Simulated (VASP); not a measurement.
# Cs7Pb8Br23 (a cell with a defect) in VASP: relaxation of the atoms with PBEsol

Aim: the relaxation of the atoms of Cs7Pb8Br23 (a cell with a defect) with PBEsol.

Program: VASP 6.6.1. These are calculated values, not measurements. Logs are shortened: lines on timing, memory, paths and dates and some standing lists are left out, and cuts for length are marked.

## Step 1: The cell of the first run

The cell holds a defect, 38 atoms: a = 11.763 Å, b = 11.763 Å, c = 11.763 Å, α = 90.00°, β = 90.00°, γ = 90.00°.

## Step 2: Relaxation of the atoms, PBEsol

INCAR

```
ALGO     = Normal         # electronic algorithm
EDIFF    = 1E-7           # SCF threshold, eV
EDIFFG   = -0.03          # ionic threshold
ENCUT    = 450            # plane-wave cutoff, eV
GGA      = PS             # functional
GGA_COMPAT= False        
IBRION   = 2              # ionic algorithm
ISIF     = 2              # what is computed and relaxed
ISMEAR   = -1             # smearing method
ISYM     = -1           
KPAR     = 1            
LASPH    = True           # aspherical terms in the spheres
LCHARG   = False          # write CHGCAR
LREAL    = Auto         
LWAVE    = False          # write WAVECAR
NELM     = 120            # most SCF steps
NELMIN   = 4            
NSW      = 100            # ionic steps
PREC     = Accurate       # precision mode
SIGMA    = 0.05           # smearing width, eV
```

KPOINTS

```
explicit points
1
Reciprocal
  0.25000000   0.25000000   0.25000000 1
```

POSCAR

```
Cs7Pb8Br23
1.0
   11.7633300000      0.0000000000      0.0000000000
    0.0000000000     11.7633300000      0.0000000000
    0.0000000000      0.0000000000     11.7633300000
Cs Pb Br
7 8 23
Direct
    0.9981070000      0.0026490000      0.9977260000
    0.0013480000      0.0012900000      0.5007370000
    0.0010170000      0.4982030000      0.0013800000
    0.0004210000      0.5016950000      0.5002570000
    0.4992400000      0.9995670000      0.0007100000
    0.5025340000      0.0002520000      0.5001610000
    0.4992350000      0.4993970000      0.0019290000
    0.2483580000      0.2503420000      0.2475740000
    0.2495940000      0.2466870000      0.7504230000
    0.2486500000      0.7526520000      0.2517060000
    0.2475430000      0.7506950000      0.7497590000
    0.7470020000      0.2483710000      0.2514840000
    0.7485390000      0.2484120000      0.7473850000
    0.7492320000      0.7504880000      0.2492110000
    0.7510780000      0.7505200000      0.7472300000
    0.2505080000      0.2496460000      0.4992990000
    0.2490630000      0.7501090000      0.9988740000
    0.2499270000      0.7488990000      0.5026890000
    0.7517970000      0.2477450000      0.9997390000
    0.7532700000      0.2499800000      0.5027190000
    0.7502130000      0.7529540000      0.0013010000
    0.7500470000      0.7480960000      0.5015560000
    0.9975740000      0.2506300000      0.2504160000
    0.9992620000      0.2458710000      0.7512550000
    0.0015730000      0.7473940000      0.2522450000
    0.0009450000      0.7521710000      0.7488240000
    0.5002710000      0.2489980000      0.2475960000
    0.4978620000      0.2488570000      0.7482850000
    0.5031410000      0.7492370000      0.2526460000
    0.5018070000      0.7524140000      0.7528740000
    0.2466250000      0.0001200000      0.2514130000
    0.2470210000      0.9964360000      0.7494070000
    0.2537340000      0.5001760000      0.2497040000
    0.2499710000      0.5014600000      0.7486930000
    0.7514290000      0.0014330000      0.2499510000
    0.7492400000      0.9973820000      0.7498660000
    0.7501120000      0.4989570000      0.2484120000
    0.7511070000      0.4981510000      0.7462140000
```

Potentials or basis: VASP PAW PBE potentials, release 64 (Cs_sv, Pb_d, Br).

Launch:

```
$ cat potpaw_PBE.64/Cs_sv/POTCAR potpaw_PBE.64/Pb_d/POTCAR potpaw_PBE.64/Br/POTCAR > POTCAR
$ mpirun -np 4 vasp_std > vasp.out
```

OUTCAR:

```text
EDIFF = 1E-7
   EDIFFG = -0.03
   ENCUT = 450
   GGA = PS
   IBRION = 2
   ISIF = 2
   ISMEAR = -1
   ISYM = -1
   LASPH = True
   LREAL = Auto
   NELM = 120
   NELMIN = 4
   NSW = 100
   PREC = Accurate

 ion  position               nearest neighbor table
   1  0.998  0.003  0.998-
   2  0.001  0.001  0.501-
   3  0.001  0.498  0.001-
   4  0.000  0.502  0.500-
   5  0.499  1.000  0.001-
   6  0.503  0.000  0.500-
   7  0.499  0.499  0.002-
   8  0.248  0.250  0.248-  33 2.94  31 2.94  23 2.95  16 2.96  27 2.96
   9  0.250  0.247  0.750-  28 2.92  32 2.94  24 2.94  16 2.95  34 3.00
  10  0.249  0.753  0.252-  25 2.91  31 2.91  18 2.95  33 2.97  17 2.97  29 2.99
  11  0.248  0.751  0.750-  32 2.89  26 2.90  18 2.91  17 2.93  34 2.93  30 2.99
  12  0.747  0.248  0.251-  27 2.90  35 2.91  23 2.95  37 2.95  20 2.96  19 2.96
  13  0.749  0.248  0.747-  20 2.88  38 2.94  28 2.95  24 2.95  36 2.95  19 2.97
  14  0.749  0.750  0.249-  29 2.90  21 2.92  35 2.95  37 2.96  22 2.97  25 2.97
  15  0.751  0.751  0.747-  22 2.89  36 2.90  30 2.93  26 2.94  38 2.97  21 2.99
  16  0.251  0.250  0.499-   9 2.95   8 2.96
  17  0.249  0.750  0.999-  11 2.93  10 2.97
  18  0.250  0.749  0.503-  11 2.91  10 2.95
  19  0.752  0.248  1.000-  12 2.96  13 2.97
  20  0.753  0.250  0.503-  13 2.88  12 2.96
  21  0.750  0.753  0.001-  14 2.92  15 2.99
[... 15 lines left out ...]
  37  0.750  0.499  0.248-  12 2.95  14 2.96
  38  0.751  0.498  0.746-  13 2.94  15 2.97

IMPORTANT INFORMATION: All symmetrisations will be switched off!
NOSYMM: (Re-)initialisation of all symmetry stuff for point group C_1.

----------------------------------------------------------------------------------------

                                     Primitive cell

  volume of cell :    1627.7618

  direct lattice vectors                    reciprocal lattice vectors
    11.763330000  0.000000000  0.000000000     0.085009942  0.000000000  0.000000000
     0.000000000 11.763330000  0.000000000     0.000000000  0.085009942  0.000000000
     0.000000000  0.000000000 11.763330000     0.000000000  0.000000000  0.085009942

  length of vectors
    11.763330000 11.763330000 11.763330000     0.085009942  0.085009942  0.085009942

  position of ions in fractional coordinates (direct lattice)
     0.998107000  0.002649000  0.997726000
     0.001348000  0.001290000  0.500737000
     0.001017000  0.498203000  0.001380000
     0.000421000  0.501695000  0.500257000
     0.499240000  0.999567000  0.000710000
     0.502534000  0.000252000  0.500161000
[... 30 lines left out ...]
     0.750112000  0.498957000  0.248412000
     0.751107000  0.498151000  0.746214000

  ion indices of the primitive-cell ions
   primitive index   ion index
                 1           1
                 2           2
                 3           3
                 4           4
                 5           5
                 6           6
[... 30 lines left out ...]
                37          37
                38          38

----------------------------------------------------------------------------------------

 KPOINTS: explicit points

Read explicit list of k-points.

 Found      1 k-points:

 Following reciprocal coordinates:
            Coordinates               Weight
  0.250000  0.250000  0.250000      1.000000
   k-points           NKPTS =      1   k-points in BZ     NKDIM =      1   number of bands    NBANDS=    204
   number of dos      NEDOS =    301   number of ions     NIONS =     38
   total plane-waves  NPLWV = 592704
   dimension x,y,z NGX =    84 NGY =   84 NGZ =   84
   dimension x,y,z NGXF=   168 NGYF=  168 NGZF=  168
   ions per type =               7   8  23
   NGX,Y,Z   is equivalent  to a cutoff of  11.87, 11.87, 11.87 a.u.
   NGXF,Y,Z  is equivalent  to a cutoff of  23.74, 23.74, 23.74 a.u.
 SYSTEM =  unknown system
   PREC   = accura    normal or accurate (medium, high low for compatibility)
   ISTART =      0    job   : 0-new  1-cont  2-samecut
   ICHARG =      2    charge: 1-file 2-atom 10-const
   ISPIN  =      1    spin polarized calculation?
   LNONCOLLINEAR =      F non collinear calculations
   LSORBIT =      F    spin-orbit coupling
   LASPH  =      T    aspherical Exc in radial PAW
   ENCUT  =  450.0 eV  33.07 Ry    5.75 a.u.  20.35 20.35 20.35*2*pi/ulx,y,z
   NELM   =    120;   NELMIN=  4; NELMDL= -5     # of ELM steps
   EDIFF  = 0.1E-06   stopping-criterion for ELM
   LREAL  =      T    real-space projection
   EDIFFG = -.3E-01   stopping-criterion for IOM
   NSW    =    100    number of steps for IOM
   IBRION =      2    ionic relax: 0-MD 1-quasi-New 2-CG
   NFREE  =      1    steps in history (QN), initial steepest desc. (CG)
   ISIF   =      2    stress and relaxation
   ISYM   =     -1    0-nonsym 1-usesym 2-fastsym
   POTIM  = 0.5000    time-step for ionic-motion
   TEBEG  =    0.0;   TEEND  =   0.0 temperature during run
   PSTRESS=    0.0 pullay stress
   NELECT =     336.0000    total number of electrons
   NUPDOWN=      -1.0000    fix difference up-down
   EMIN   =  10.00;   EMAX   =-10.00  energy-range for DOS
   EFERMI =   0.00;   METHOD = LEGACY
   ISMEAR =    -1;   SIGMA  =   0.05  broadening in eV -4-tet -1-fermi 0-gaus
   EFERMI_NEDOS =   21; number of points for ismear=-14 and -15
   IALGO  =     38    algorithm
   IMIX   =      4    mixing-type and parameters
     AMIX     =   0.40;   BMIX     =  1.00
     AMIX_MAG =   1.60;   BMIX_MAG =  1.00
  volume/ion in A,a.u.               =      42.84       289.07
  Fermi-wavevector in a.u.,A,eV,Ry     =   0.967515  1.828338 12.736210  0.936085
  Thomas-Fermi vector in A             =   2.097407
   LORBIT       =      0    0 simple, 1 ext, 2 COOP (PROOUT), +10 PAW based schemes
   GGA     = PS    functional components
   LHFCALC =     F    Hartree Fock is set to
   AEXX    =    0.0000 exact exchange contribution
   IVDW    =     0    specifies the selected vdW correction
   LEPSILON=     F    determine dielectric tensor
   LRPA    =     F    only Hartree local field effects (RPA)
 conjugate gradient relaxation of ions
 non-spin polarized calculation
  energy-cutoff  :      450.00
  volume of cell :     1627.76
 maximum number of plane-waves:     35294
 NGX is ok and might be reduce to    84

--------------------------------------- Ionic step        1  -------------------------------------------

 number of electron     335.9999994 magnetization

 Free energy of the ion-electron system (eV)
  ---------------------------------------------------
  ext. energy  EPLUGINS =         0.00000000
  ---------------------------------------------------
  free energy    TOTEN  =      -126.62203819 eV

  energy without entropy =     -126.62203795  energy(sigma->0) =     -126.62203807

------------------------ aborting loop because EDIFF is reached ----------------------------------------

  FORCE on cell =-STRESS in cart. coord.  units (eV):
  Direction    XX          YY          ZZ          XY          YZ          ZX
  --------------------------------------------------------------------------------------
  -------------------------------------------------------------------------------------
  Total       -2.5957975     -2.7058894     -6.8386562     -0.3499518     -0.1713752     -0.2392661
  in kB       -2.5549980     -2.6633594     -6.7311692     -0.3444514     -0.1686816     -0.2355054
  external PRESSURE =      -3.9831755 kB  Pullay stress =       0.0000000 kB
[... 197 lines left out ...]
  FREE ENERGIE OF THE ION-ELECTRON SYSTEM (eV)
  ---------------------------------------------------
  free  energy   TOTEN  =      -127.0015314283 eV

  energy  without entropy=     -127.0015314258  energy(sigma->0) =     -127.00153143

[... ionic steps 4 to 65 ...]

--------------------------------------- Ionic step       66  -------------------------------------------

 number of electron     336.0000013 magnetization

------------------------ aborting loop because EDIFF is reached ----------------------------------------

  FORCE on cell =-STRESS in cart. coord.  units (eV):
  Direction    XX          YY          ZZ          XY          YZ          ZX
  --------------------------------------------------------------------------------------
  -------------------------------------------------------------------------------------
  Total       -4.3275626     -4.3317049     -4.7917078     -0.1127889     -0.2988897      0.0877423
  in kB       -4.2595439     -4.2636211     -4.7163939     -0.1110161     -0.2941919      0.0863632
  external PRESSURE =      -4.4131863 kB  Pullay stress =       0.0000000 kB
[... 129 lines left out ...]
  energy  without entropy=     -127.6472542139  energy(sigma->0) =     -127.64725421

--------------------------------------- Ionic step       68  -------------------------------------------

 number of electron     336.0000009 magnetization

 Free energy of the ion-electron system (eV)
  ---------------------------------------------------
  ext. energy  EPLUGINS =         0.00000000
  ---------------------------------------------------
  free energy    TOTEN  =      -127.65104909 eV

  energy without entropy =     -127.65104909  energy(sigma->0) =     -127.65104909

 E-fermi :   1.0478     XC(G=0):  -7.4608

 val. band max:       -0.2283793345   @ k =   0.2500   0.2500   0.2500
 cond. band min:       2.2836319775   @ k =   0.2500   0.2500   0.2500
 fundamental gap:      2.5120113120
 Fermi energy:         1.0477755994

 k-point     1 :       0.2500    0.2500    0.2500
  band No.  band energies     occupation
      1     -20.5293      2.00000
      2     -20.5283      2.00000
      3     -20.4409      2.00000
      4     -20.4169      2.00000
      5     -20.2842      2.00000
      6     -20.2752      2.00000
[... 172 lines left out ...]
    179       3.5114      0.00000
    180       3.5860      0.00000
 [bands above 180 left out]

------------------------ aborting loop because EDIFF is reached ----------------------------------------

  FORCE on cell =-STRESS in cart. coord.  units (eV):
  Direction    XX          YY          ZZ          XY          YZ          ZX
  --------------------------------------------------------------------------------------
  -------------------------------------------------------------------------------------
  Total       -4.4003693     -4.4862318     -4.9838325     -0.1010534     -0.2797233      0.0114086
  in kB       -4.3312062     -4.4157192     -4.9054989     -0.0994651     -0.2753268      0.0112293
  external PRESSURE =      -4.5508081 kB  Pullay stress =       0.0000000 kB
[... 53 lines left out ...]
  FREE ENERGIE OF THE ION-ELECTRON SYSTEM (eV)
  ---------------------------------------------------
  free  energy   TOTEN  =      -127.6510490905 eV

  energy  without entropy=     -127.6510490904  energy(sigma->0) =     -127.65104909

 reached required accuracy - stopping structural energy minimisation
```

Run time: 2.5 h. Hardware: 4 MPI ranks of Intel Xeon Platinum 8559C (Emerald Rapids), shared host; peak memory 0.52 GiB.

Results:

* Free energy: -127.6510 eV
* Energy gained by relaxing: 27.1 meV/atom
* Ionic steps: 68
* Pressure after relaxing: -0.5 GPa
* Largest force after relaxing: 0.030 eV/Å
* Band gap on the k mesh: 2.51 eV

Forces on the atoms (eV/Å):
```
Cs  -0.025 -0.015  0.004
Cs   0.004 -0.008  0.005
Cs   0.000  0.001 -0.002
Cs   0.001  0.008  0.020
Cs   0.011  0.003 -0.005
Cs   0.020  0.013 -0.015
Cs   0.003  0.003 -0.003
Pb  -0.006 -0.015 -0.002
Pb  -0.015 -0.002  0.008
Pb  -0.007 -0.020 -0.003
Pb   0.001  0.004 -0.008
Pb   0.010 -0.001  0.004
Pb  -0.020 -0.007  0.000
Pb   0.013  0.005 -0.024
Pb   0.007  0.003 -0.026
Br  -0.015  0.021  0.006
Br   0.009  0.009  0.005
Br  -0.027 -0.005 -0.005
Br   0.005 -0.002 -0.006
Br  -0.002 -0.016  0.014
Br   0.007  0.012  0.024
Br  -0.006 -0.002  0.018
Br  -0.011 -0.014 -0.011
Br   0.002  0.010 -0.007
Br   0.014  0.003  0.011
Br   0.010  0.010 -0.016
Br   0.007 -0.014  0.014
Br   0.015 -0.006  0.005
Br   0.011 -0.011 -0.011
Br   0.009 -0.001  0.005
Br  -0.006  0.003  0.020
Br  -0.015  0.001  0.001
Br  -0.006  0.020 -0.013
Br  -0.002 -0.002  0.001
Br   0.016  0.000  0.003
Br   0.012  0.003 -0.007
Br  -0.017  0.006 -0.001
Br  -0.007  0.007 -0.004
```

The path:
| step | energy change (eV) | largest force (eV/Å) | pressure (GPa) |
| --- | --- | --- | --- |
| 1 | 0.0000 | 0.7211 | -0.40 |
| 3 | -0.3795 | 0.2774 | -0.26 |
| 5 | -0.5557 | 0.4103 | -0.21 |
| 7 | -0.6215 | 0.5495 | -0.20 |
| 9 | -0.7761 | 0.2378 | -0.22 |
| 11 | -0.8198 | 0.0658 | -0.24 |
| 13 | -0.8289 | 0.0656 | -0.25 |
| 15 | -0.8424 | 0.0676 | -0.26 |
| 17 | -0.8494 | 0.3130 | -0.27 |
| 19 | -0.8587 | 0.1269 | -0.27 |
| 21 | -0.8657 | 0.0732 | -0.28 |
| 23 | -0.8713 | 0.0464 | -0.29 |
| 25 | -0.8797 | 0.1166 | -0.29 |
| 27 | -0.8873 | 0.0634 | -0.29 |
| 29 | -0.8905 | 0.0647 | -0.29 |
| 31 | -0.8972 | 0.0353 | -0.29 |
| 33 | -0.9016 | 0.0492 | -0.29 |
| 35 | -0.9102 | 0.2014 | -0.29 |
| 37 | -0.9140 | 0.1131 | -0.29 |
| 39 | -0.9197 | 0.0868 | -0.29 |
| 41 | -0.9247 | 0.0621 | -0.30 |
| 43 | -0.9303 | 0.1387 | -0.31 |
| 45 | -0.9367 | 0.0735 | -0.31 |
| 47 | -0.9479 | 0.1050 | -0.31 |
| 49 | -0.9569 | 0.0686 | -0.32 |
| 51 | -0.9682 | 0.0634 | -0.33 |
| 53 | -0.9808 | 0.0746 | -0.35 |
| 55 | -0.9866 | 0.0568 | -0.37 |
| 57 | -0.9959 | 0.1030 | -0.39 |
| 59 | -1.0043 | 0.0521 | -0.41 |
| 61 | -1.0079 | 0.0461 | -0.42 |
| 63 | -1.0126 | 0.0532 | -0.43 |
| 65 | -1.0184 | 0.0647 | -0.44 |
| 67 | -1.0252 | 0.0793 | -0.45 |
| 68 | -1.0290 | 0.0296 | -0.46 |

Final structure:
```yaml
crystal:
  lattice:
    - [11.76333, 0.00000, 0.00000]
    - [0.00000, 11.76333, 0.00000]
    - [0.00000, 0.00000, 11.76333]
  atoms:
    - { symbol: Cs, position: [0.00040, 0.00350, 0.00357] }
    - { symbol: Cs, position: [0.98912, 0.98025, 0.49748] }
    - { symbol: Cs, position: [0.99848, 0.52156, 0.00721] }
    - { symbol: Cs, position: [0.96323, 0.51057, 0.50074] }
    - { symbol: Cs, position: [0.51472, 0.99584, 0.99033] }
    - { symbol: Cs, position: [0.52306, 0.95434, 0.49106] }
    - { symbol: Cs, position: [0.51034, 0.50882, 0.99376] }
    - { symbol: Pb, position: [0.25126, 0.25679, 0.26262] }
    - { symbol: Pb, position: [0.25179, 0.25442, 0.73958] }
    - { symbol: Pb, position: [0.24922, 0.75541, 0.24865] }
    - { symbol: Pb, position: [0.24903, 0.75276, 0.75388] }
    - { symbol: Pb, position: [0.75218, 0.24742, 0.24653] }
    - { symbol: Pb, position: [0.75444, 0.24699, 0.75288] }
    - { symbol: Pb, position: [0.74743, 0.74522, 0.24764] }
    - { symbol: Pb, position: [0.74849, 0.74500, 0.75082] }
    - { symbol: Br, position: [0.19917, 0.24541, 0.50084] }
    - { symbol: Br, position: [0.20395, 0.75983, 0.00115] }
    - { symbol: Br, position: [0.26379, 0.78924, 0.50109] }
    - { symbol: Br, position: [0.75039, 0.19819, 0.00032] }
    - { symbol: Br, position: [0.78844, 0.26003, 0.49954] }
    - { symbol: Br, position: [0.77868, 0.77926, 0.99793] }
    - { symbol: Br, position: [0.73293, 0.72462, 0.49807] }
    - { symbol: Br, position: [0.00710, 0.26829, 0.20942] }
    - { symbol: Br, position: [0.00838, 0.24285, 0.79553] }
    - { symbol: Br, position: [0.99796, 0.73202, 0.27806] }
    - { symbol: Br, position: [0.99856, 0.74937, 0.71864] }
    - { symbol: Br, position: [0.49875, 0.22712, 0.22358] }
    - { symbol: Br, position: [0.50023, 0.25289, 0.78367] }
    - { symbol: Br, position: [0.49812, 0.77851, 0.21655] }
    - { symbol: Br, position: [0.49855, 0.75513, 0.78825] }
    - { symbol: Br, position: [0.22858, 0.00747, 0.22598] }
    - { symbol: Br, position: [0.25684, 0.00677, 0.78461] }
    - { symbol: Br, position: [0.26360, 0.49975, 0.20951] }
    - { symbol: Br, position: [0.24273, 0.49879, 0.79251] }
    - { symbol: Br, position: [0.76487, 0.99575, 0.27927] }
    - { symbol: Br, position: [0.74425, 0.99577, 0.71588] }
    - { symbol: Br, position: [0.75010, 0.49649, 0.20430] }
    - { symbol: Br, position: [0.76923, 0.49588, 0.79020] }
```

Caveat: the PAW data sets were made with another functional, which shifts forces and pressure a little; spin-orbit coupling is left out, which moves the levels of the heavy elements.
